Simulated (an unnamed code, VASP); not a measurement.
## Te: VASP beside the unnamed code

```xyz
4
Lattice="5.5901 0.0000 0.0000 0.0000 5.5901 0.0000 0.0000 0.0000 3.8839" Properties=species:S:1:pos:R:3 pbc="T T T"
Te    0.0000    0.0000    0.0000
Te    2.7950    2.7950    0.0000
Te    0.0000    2.7950    2.4256
Te    2.7950    0.0000    1.4583
```

Alike in both runs: task relaxation of cell and atoms; functional PBE; k mesh 8 × 8 × 12; occupations gaussian, width 0.1 eV; no spin polarisation.

|  | VASP | unnamed code |
| --- | --- | --- |
| version | VASP 6.6.1 | unnamed code |
| potentials or method | VASP PAW PBE potentials, release 64 (Te) | scalar-relativistic, plane waves, PAW |
| plane-wave cutoff (eV) | 600 | 420 |
| valence electrons in the cell | 24 | 64 |

|  | VASP | unnamed code | unnamed code less VASP |
| --- | --- | --- | --- |
| gap on the k mesh at the Fermi level, each at its own relaxed structure (eV) | none | none | - |
| relaxed volume (Å³/atom) | 40.92 | 40.99 | +0.075 |
| relaxed length of the cell vector where the two differ most in proportion (Å) | 4.778 | 4.791 | +0.0131 |

A gap of «none» marks a metal or a gap that the smearing closes. VASP's potentials hold 24 valence electrons a cell and the unnamed code's 64, so a difference there can come from the potentials and not from the codes.

Neither program's run includes spin-orbit coupling. Noted on VASP's run: the volume moved by over 15 %.

Cost of the runs:

|  | VASP | unnamed code |
| --- | --- | --- |
| wall time | not given | 9.7 min |
| run on | 1 core | 1 thread |
| processor | Intel Xeon 6975P-C (Granite Rapids) | Arm Neoverse V2 |
| launch command | `mpirun -np 1 vasp_std > vasp.out` | `dft run input.yaml --threads 1 --pin off --max-ram 2048MiB --backend cpu --events-out ev --progress --plain --runs-dir out` |

Each time is that of a single run on a host shared with other jobs, which can slow it. The unnamed code's time covers its whole relaxation, of 17 steps. The unnamed code was a development build.
